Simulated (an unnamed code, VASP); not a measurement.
One calculation of Ni3F2, two programs

```
Ni F
1.0
     2.73860    0.00000    0.00000
    -1.36930    2.37170    0.00000
     0.00000    0.00000    9.40387
Ni F
3 2
Cartesian
  0.0000 0.0000 0.0000
  0.0000 1.5811 5.5937
  1.3693 0.7906 3.8102
  0.0000 1.5811 1.2803
  1.3693 0.7906 8.1235
```

Alike in both runs: functional PBE; k mesh 6 × 6 × 4; occupations gaussian, width 0.1 eV; collinear spin.

The unnamed code relaxed the structure, and its values are those at the end. VASP's run is a single point on that final structure, the one shown.

```csv
,VASP,unnamed code
version,VASP 6.6.1,unnamed code
potentials or method,"VASP PAW PBE potentials, release 64 (Ni, F)","scalar-relativistic, plane waves, PAW"
plane-wave cutoff (eV),520,420
valence electrons in the cell,44,68
```

|  | VASP | unnamed code | unnamed code less VASP |
| --- | --- | --- | --- |
| gap on the k mesh at the Fermi level (eV) | none | none | - |
| pressure (GPa) | 0.1 | 0.0 | -0.09 |
| rms of the force components (eV/Å) | 0.021 | 0.001 | -0.0207 |
| net moment per atom (μB) | 0.62 | 0.62 | +0.001 |
| size of the moment on the site where the two differ most (μB) | 0.71 | 0.74 | +0.027 |

Site moments also hang on the region over which each program counts them. A gap of «none» marks a metal or a gap that the smearing closes. VASP's potentials hold 44 valence electrons a cell and the unnamed code's 68, so a difference there can come from the potentials and not from the codes.

The k mesh is coarse, so the values compare programs but aren't converged.

Cost of the runs:

- unnamed code: 125 s of wall time on 1 thread of an AMD EPYC 9R45 (Zen 5), started by `dft run input.yaml --threads 1 --pin off --max-ram 2560MiB --backend cpu --events-out ev --progress --plain --runs-dir out`.

Each run was timed once on a shared host, so it is rough. The unnamed code's time covers its whole relaxation, of 37 steps. The unnamed code was a development build. These times show the scale of the cost.
